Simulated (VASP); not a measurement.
# LiSi16 (a cell with a defect) in VASP: relaxation of the atoms with LDA

Aim: the relaxation of the atoms of LiSi16 (a cell with a defect) with LDA.

Everything below comes from runs of VASP 6.6.1. Logs are shortened: lines on timing, memory, paths and dates and some standing lists are left out, and cuts for length are marked.

## (1) The cell of the first run

The cell holds a defect, 17 atoms: a = 7.640 Å, b = 7.640 Å, c = 7.640 Å, α = 60.00°, β = 60.00°, γ = 60.00°.

## (2) Relaxation of the atoms, LDA (with an interstitial atom)

Input file INCAR:

```
PREC     = Accurate       # precision mode
ENCUT    = 520            # plane-wave cutoff, eV
EDIFF    = 1E-7           # SCF threshold, eV
ISMEAR   = 0              # smearing method
SIGMA    = 0.02           # smearing width, eV
LREAL    = Auto         
LASPH    = T              # aspherical terms in the spheres
NELM     = 80             # most SCF steps
ALGO     = Normal         # electronic algorithm
ISIF     = 2              # what is computed and relaxed
LWAVE    = F              # write WAVECAR
LCHARG   = F              # write CHGCAR
GGA      = CA             # functional
IBRION   = 2              # ionic algorithm
NSW      = 80             # ionic steps
EDIFFG   = -0.02          # ionic threshold
NELECT   = 66.0         
KPAR     = 2
```

Input file KPOINTS:

```
regular mesh
0
Gamma
  3 3 3
```

Input file POSCAR:

```
LiSi16
1.0
    0.0000000000      5.4019422730     -5.4019422730
    5.4019422730      5.4019422730      0.0000000000
    5.4019422730      0.0000000000     -5.4019422730
Si Li
16 1
Direct
    0.1250000000      0.1250000000      0.1250000000
    0.1250000000      0.6250000000      0.1250000000
    0.6250000000      0.1250000000      0.1250000000
    0.6250000000      0.6250000000      0.1250000000
    0.1250000000      0.1250000000      0.6250000000
    0.1250000000      0.6250000000      0.6250000000
    0.6250000000      0.1250000000      0.6250000000
    0.6250000000      0.6250000000      0.6250000000
    0.2500000000      0.7500000000      0.2500000000
    0.2500000000      0.2500000000      0.2500000000
    0.7500000000      0.7500000000      0.2500000000
    0.7500000000      0.2500000000      0.2500000000
    0.2500000000      0.7500000000      0.7500000000
    0.2500000000      0.2500000000      0.7500000000
    0.7500000000      0.7500000000      0.7500000000
    0.7500000000      0.2500000000      0.7500000000
   -0.0162110821      0.0093107881      0.0157250322
```

Potentials or basis: VASP PAW LDA potentials, release 64 (Si, Li_sv).

Launch:

```bash
$ cat potpaw_LDA.64/Si/POTCAR potpaw_LDA.64/Li_sv/POTCAR > POTCAR
$ mpirun -np 2 vasp_std > vasp.out
```

OUTCAR:

```text
PREC = Accurate
   ENCUT = 520
   EDIFF = 1E-7
   ISMEAR = 0
   LREAL = Auto
   LASPH = T
   NELM = 80
   ISIF = 2
   GGA = CA
   IBRION = 2
   NSW = 80
   EDIFFG = -0.02
   NELECT = 66.0

 ion  position               nearest neighbor table
   1  0.125  0.125  0.125-  17 2.29  10 2.34  12 2.34  14 2.34   9 2.34
   2  0.125  0.625  0.125-   9 2.34  10 2.34  11 2.34  13 2.34  17 2.40
   3  0.625  0.125  0.125-  17 2.24  11 2.34  12 2.34  16 2.34  10 2.34
   4  0.625  0.625  0.125-   9 2.34  11 2.34  12 2.34  15 2.34
   5  0.125  0.125  0.625-  10 2.34  13 2.34  14 2.34  16 2.34  17 2.44
   6  0.125  0.625  0.625-   9 2.34  13 2.34  14 2.34  15 2.34
   7  0.625  0.125  0.625-  12 2.34  14 2.34  15 2.34  16 2.34
   8  0.625  0.625  0.625-  11 2.34  13 2.34  15 2.34  16 2.34
   9  0.250  0.750  0.250-   1 2.34   2 2.34   4 2.34   6 2.34  17 2.71
  10  0.250  0.250  0.250-   1 2.34   2 2.34   3 2.34   5 2.34
  11  0.750  0.750  0.250-   2 2.34   3 2.34   4 2.34   8 2.34  17 2.67
  12  0.750  0.250  0.250-   1 2.34   3 2.34   4 2.34   7 2.34  17 2.57
  13  0.250  0.750  0.750-   2 2.34   5 2.34   6 2.34   8 2.34  17 2.84
  14  0.250  0.250  0.750-   1 2.34   5 2.34   6 2.34   7 2.34  17 2.74
  15  0.750  0.750  0.750-   4 2.34   6 2.34   7 2.34   8 2.34
  16  0.750  0.250  0.750-   3 2.34   5 2.34   7 2.34   8 2.34  17 2.70
  17  0.984  0.009  0.016-   3 2.24   1 2.29   2 2.40   5 2.44  12 2.57  11 2.67  16 2.70   9 2.71
                            14 2.74  13 2.84

  LATTYP: Found a face centered cubic cell.
 ALAT       =    10.8038845460

  Lattice vectors:

 A1 = (   0.0000000000,   5.4019422730,  -5.4019422730)
 A2 = (   5.4019422730,   5.4019422730,   0.0000000000)
 A3 = (   5.4019422730,   0.0000000000,  -5.4019422730)

Analysis of symmetry for initial positions (statically):
=====================================================================
 Subroutine PRICEL returns:
 Original cell was already a primitive cell.

 Routine SETGRP: Setting up the symmetry group for a
 face centered cubic supercell.

 Subroutine GETGRP returns: Found  1 space group operations
 (whereof  1 operations were pure point group operations)
 out of a pool of 48 trial point group operations.

The static configuration has the point symmetry C_1 .

Analysis of symmetry for dynamics (positions and initial velocities):
=====================================================================
 Subroutine PRICEL returns:
 Original cell was already a primitive cell.

 Routine SETGRP: Setting up the symmetry group for a
 face centered cubic supercell.

 Subroutine GETGRP returns: Found  1 space group operations
 (whereof  1 operations were pure point group operations)
 out of a pool of 48 trial point group operations.

The dynamic configuration has the point symmetry C_1 .

[... 124 lines left out ...]
   ISYM   =      2    0-nonsym 1-usesym 2-fastsym
   POTIM  = 0.5000    time-step for ionic-motion
   TEBEG  =    0.0;   TEEND  =   0.0 temperature during run
   PSTRESS=    0.0 pullay stress
   NELECT =      66.0000    total number of electrons
   NUPDOWN=      -1.0000    fix difference up-down
   EMIN   =  10.00;   EMAX   =-10.00  energy-range for DOS
   EFERMI =   0.00;   METHOD = LEGACY
   ISMEAR =     0;   SIGMA  =   0.02  broadening in eV -4-tet -1-fermi 0-gaus
   EFERMI_NEDOS =   21; number of points for ismear=-14 and -15
   IALGO  =     38    algorithm
   IMIX   =      4    mixing-type and parameters
     AMIX     =   0.40;   BMIX     =  1.00
     AMIX_MAG =   1.60;   BMIX_MAG =  1.00
  volume/ion in A,a.u.               =      18.55       125.15
  Fermi-wavevector in a.u.,A,eV,Ry     =   0.972067  1.836940 12.856339  0.944914
  Thomas-Fermi vector in A             =   2.102335
   LORBIT       =      0    0 simple, 1 ext, 2 COOP (PROOUT), +10 PAW based schemes
   GGA     = CA    functional components
   LHFCALC =     F    Hartree Fock is set to
   AEXX    =    0.0000 exact exchange contribution
   IVDW    =     0    specifies the selected vdW correction
   LEPSILON=     F    determine dielectric tensor
   LRPA    =     F    only Hartree local field effects (RPA)
 conjugate gradient relaxation of ions
 non-spin polarized calculation
 Gauss-broadening in eV      SIGMA  =   0.02
  energy-cutoff  :      520.00
  volume of cell :      315.27
 maximum number of plane-waves:      8492
 NGX is ok and might be reduce to    60

--------------------------------------- Ionic step        1  -------------------------------------------

 number of electron      65.9999994 magnetization

 Free energy of the ion-electron system (eV)
  ---------------------------------------------------
  ext. energy  EPLUGINS =         0.00000000
  ---------------------------------------------------
  free energy    TOTEN  =      -103.69221774 eV

  energy without entropy =     -103.69221774  energy(sigma->0) =     -103.69221774

------------------------ aborting loop because EDIFF is reached ----------------------------------------

  FORCE on cell =-STRESS in cart. coord.  units (eV):
  Direction    XX          YY          ZZ          XY          YZ          ZX
  --------------------------------------------------------------------------------------
  -------------------------------------------------------------------------------------
  Total       -6.1470073     -6.2128399     -6.2192594     -0.0569806     -0.8086337      0.2294987
  in kB      -31.2388113    -31.5733697    -31.6059931     -0.2895728     -4.1094395      1.1663021
  external PRESSURE =     -31.4727247 kB  Pullay stress =       0.0000000 kB
[... 134 lines left out ...]
  FREE ENERGIE OF THE ION-ELECTRON SYSTEM (eV)
  ---------------------------------------------------
  free  energy   TOTEN  =      -103.8332096107 eV

  energy  without entropy=     -103.8332096107  energy(sigma->0) =     -103.83320961

[... ionic steps 4 to 13 ...]

--------------------------------------- Ionic step       14  -------------------------------------------

 number of electron      65.9999996 magnetization

------------------------ aborting loop because EDIFF is reached ----------------------------------------
[... 97 lines left out ...]
--------------------------------------- Ionic step       16  -------------------------------------------

 number of electron      65.9999996 magnetization

 Free energy of the ion-electron system (eV)
  ---------------------------------------------------
  ext. energy  EPLUGINS =         0.00000000
  ---------------------------------------------------
  free energy    TOTEN  =      -103.85467763 eV

  energy without entropy =     -103.85467763  energy(sigma->0) =     -103.85467763

 E-fermi :   6.2051     XC(G=0):  -9.7193

 val. band max:        6.1161347603   @ k =   0.0000   0.0000   0.0000
 cond. band min:       6.6362137322   @ k =   0.0000   0.0000   0.0000
 fundamental gap:      0.5200789719
 Fermi energy:         6.2051281480

 k-point     1 :       0.0000    0.0000    0.0000
  band No.  band energies     occupation
      1     -39.3268      2.00000
      2      -5.9447      2.00000
      3      -3.6546      2.00000
      4      -3.5938      2.00000
      5      -3.5932      2.00000
      6      -3.5929      2.00000
[... 663 lines left out ...]
  FREE ENERGIE OF THE ION-ELECTRON SYSTEM (eV)
  ---------------------------------------------------
  free  energy   TOTEN  =      -103.8546776345 eV

  energy  without entropy=     -103.8546776345  energy(sigma->0) =     -103.85467763

 reached required accuracy - stopping structural energy minimisation
```

OSZICAR:

```text
N       E                     dE             d eps       ncg     rms          rms(c)
DAV:   1     0.178421314896E+03    0.17842E+03   -0.25024E+04  1176   0.132E+03
DAV:   2    -0.869652831392E+02   -0.26539E+03   -0.25502E+03  1446   0.204E+02
DAV:   3    -0.105132682116E+03   -0.18167E+02   -0.17968E+02  1704   0.469E+01
[... 125 lines left out ...]
DAV:   1    -0.103854658035E+03   -0.78340E-04   -0.70694E-03  1184   0.373E-01    0.246E-02
DAV:   2    -0.103854678862E+03   -0.20827E-04   -0.23531E-04  1504   0.624E-02    0.955E-03
DAV:   3    -0.103854678081E+03    0.78112E-06   -0.96910E-06  1864   0.132E-02    0.576E-03
DAV:   4    -0.103854677645E+03    0.43616E-06   -0.15745E-06  1464   0.461E-03    0.171E-03
DAV:   5    -0.103854677635E+03    0.10361E-07   -0.16265E-07  1016   0.174E-03
  16 F= -.10385468E+03 E0= -.10385468E+03  d E =-.979342E-04
```

CONTCAR:

```text
LiSi16
   1.00000000000000
     0.0000000000000000    5.4019422730000004   -5.4019422730000004
     5.4019422730000004    5.4019422730000004    0.0000000000000000
     5.4019422730000004    0.0000000000000000   -5.4019422730000004
  Si              Li
    16     1
Direct
     0.1262262360153851    0.1280659773624977    0.1286098580391916
     0.1261765967688853    0.6185919763626866    0.1284869523458416
     0.6165263910745415    0.1281239615078536    0.1286452879093182
     0.6252262008219509    0.6266582389064319    0.1224772197523939
     0.1261483489507279    0.1278608331300217    0.6193305828952402
     0.1224061476806648    0.6260574961527314    0.6263043760748612
[... 9 lines left out ...]
     0.7467114533908529    0.2523376311541051    0.7492669892250547
     0.9983117124281518    0.0011598612218927    0.0013040438073114

  0.00000000E+00  0.00000000E+00  0.00000000E+00
  0.00000000E+00  0.00000000E+00  0.00000000E+00
  0.00000000E+00  0.00000000E+00  0.00000000E+00
  0.00000000E+00  0.00000000E+00  0.00000000E+00
  0.00000000E+00  0.00000000E+00  0.00000000E+00
  0.00000000E+00  0.00000000E+00  0.00000000E+00
[... 9 lines left out ...]
  0.00000000E+00  0.00000000E+00  0.00000000E+00
  0.00000000E+00  0.00000000E+00  0.00000000E+00
```

Run time: 39 min. Hardware: 2 MPI ranks of Intel Xeon Platinum 8488C (Sapphire Rapids), shared host; peak memory 0.42 GiB.

What came out:

```yaml
Free_energy: -103.8547 eV
Energy_gained_by_relaxing: 9.6 meV/atom
Ionic_steps: 16
Largest_force_after_relaxing: 0.010 eV/Å
```

Forces on the atoms (eV/Å):
```
Si  -0.003  0.004  0.000
Si  -0.004  0.004  0.002
Si  -0.003 -0.001  0.004
Si   0.004 -0.001 -0.001
Si  -0.005  0.000  0.001
Si   0.009 -0.005  0.002
Si   0.005 -0.001 -0.001
Si   0.007 -0.001 -0.003
Si   0.001 -0.005 -0.002
Si   0.002  0.001  0.003
Si   0.002  0.001 -0.004
Si  -0.007 -0.002 -0.001
Si  -0.001  0.003  0.004
Si  -0.003  0.000  0.007
Si   0.002 -0.001  0.001
Si  -0.002  0.005 -0.003
Li  -0.004 -0.002 -0.009
```

The path:
```
step  energy change (eV)  largest force (eV/Å)  pressure (GPa)
   1              0.0000                1.3643           -3.15
   2             -0.1409                0.3318           -3.27
   3             -0.1410                0.3265           -3.27
   4             -0.1507                0.2773           -3.28
   5             -0.1522                0.2491           -3.28
   6             -0.1585                0.1271           -3.29
   7             -0.1596                0.0938           -3.29
   8             -0.1615                0.0336           -3.30
   9             -0.1615                0.0320           -3.30
  10             -0.1618                0.0316           -3.30
  11             -0.1618                0.0420           -3.30
  12             -0.1620                0.0352           -3.30
  13             -0.1622                0.0215           -3.30
  14             -0.1623                0.0339           -3.29
  15             -0.1624                0.0286           -3.29
  16             -0.1625                0.0104           -3.29
```

Final structure:
```
CELL_PARAMETERS angstrom
0.00000 5.40194 -5.40194
5.40194 5.40194 0.00000
5.40194 0.00000 -5.40194
ATOMIC_POSITIONS crystal
Si 0.12623 0.12807 0.12861
Si 0.12618 0.61859 0.12849
Si 0.61653 0.12812 0.12865
Si 0.62523 0.62666 0.12248
Si 0.12615 0.12786 0.61933
Si 0.12241 0.62606 0.62630
Si 0.62516 0.12248 0.62680
Si 0.62494 0.62621 0.62645
Si 0.25136 0.74877 0.25244
Si 0.24868 0.25064 0.25146
Si 0.74685 0.74877 0.25259
Si 0.74684 0.25286 0.25300
Si 0.25101 0.74849 0.74920
Si 0.25128 0.25217 0.74929
Si 0.74994 0.75006 0.75006
Si 0.74671 0.25234 0.74927
Li 0.99831 0.00116 0.00130
```

Levels at points of the mesh, in eV from the Fermi level:
```
           k point  band 29  band 30  band 31  band 32  band 33  band 34  band 35  band 36  band 37  band 38
(0.00, 0.00, 0.00)    -1.22    -1.22    -0.09    -0.09    -0.09     0.43     0.43     0.43     0.50     0.50
```

Caveat: the cell carries a net charge on a neutralising background, which shifts energy and pressure; the cell differs from its parent crystal (with an interstitial atom); the cell is charged against a uniform background, so pressure and absolute levels hang on convention; the cutoff is under 1.25 times the usual one of these potentials, so pressure, stress and relaxed cells hold a basis-set (Pulay) error.
